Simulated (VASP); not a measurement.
**SiF7: single point with PBE**

SiF7:

```
Si F
1.0
     7.82928    0.00000    0.00000
     0.00000    7.82928    0.00000
     0.00000    0.00000    7.82928
Si F
2 14
Direct
  0.50000 0.50000 0.50000
  0.00000 0.00000 0.00000
  0.38370 0.38370 0.61630
  0.38370 0.61630 0.38370
  0.61630 0.61630 0.61630
  0.61630 0.38370 0.38370
  0.50000 0.09033 0.00000
  0.50000 0.90967 0.00000
  0.00000 0.50000 0.90967
  0.00000 0.50000 0.09033
  0.90967 0.00000 0.50000
  0.09033 0.00000 0.50000
  0.88375 0.88375 0.11625
  0.11625 0.88375 0.88375
  0.88375 0.11625 0.88375
  0.11625 0.11625 0.11625
```

```yaml
Program: VASP 6.6.1
Task: single point
Functional: PBE
Potentials_or_basis: VASP PAW PBE potentials, release 64 (Si, F)
Cutoff: 520 eV
k_mesh: 4 × 4 × 4
Occupations: gaussian, width 0.02 eV
Spin: no spin polarisation
```

```
Pressure               : 0.3 GPa
Largest force          : 0.366 eV/Å
Band gap on the k mesh : 3.51 eV
```

Forces on the atoms (eV/Å):
```
Si   0.000  0.000  0.000
Si   0.000  0.000  0.000
F   -0.137 -0.137  0.137
F   -0.137  0.137 -0.137
F    0.137  0.137  0.137
F    0.137 -0.137 -0.137
F    0.000  0.366  0.000
F    0.000 -0.366  0.000
F    0.000  0.000 -0.366
F    0.000  0.000  0.366
F   -0.366  0.000  0.000
F    0.366  0.000  0.000
F   -0.137 -0.137  0.137
F    0.137 -0.137 -0.137
F   -0.137  0.137 -0.137
F    0.137  0.137  0.137
```

Levels at points of the mesh, in eV from the valence-band top:
| k point | band 51 | band 52 | band 53 | band 54 | band 55 | band 56 |
| --- | --- | --- | --- | --- | --- | --- |
| (0.00, 0.00, 0.00) | -0.01 | -0.01 | -0.01 | 3.51 | 3.51 | 3.51 |
| (0.50, 0.00, 0.00) | -0.02 | -0.01 | 0.00 | 3.51 | 3.51 | 3.51 |
| (0.50, 0.50, 0.00) | -0.01 | 0.00 | 0.00 | 3.51 | 3.51 | 3.51 |
| (0.50, 0.50, 0.50) | -0.01 | -0.01 | -0.01 | 3.51 | 3.51 | 3.51 |

Wall time 8 min on 1 thread of AMD EPYC 7R13 Processor (Zen 3) (shared host), peak memory 0.53 GiB.

A k mesh can miss the band edges.
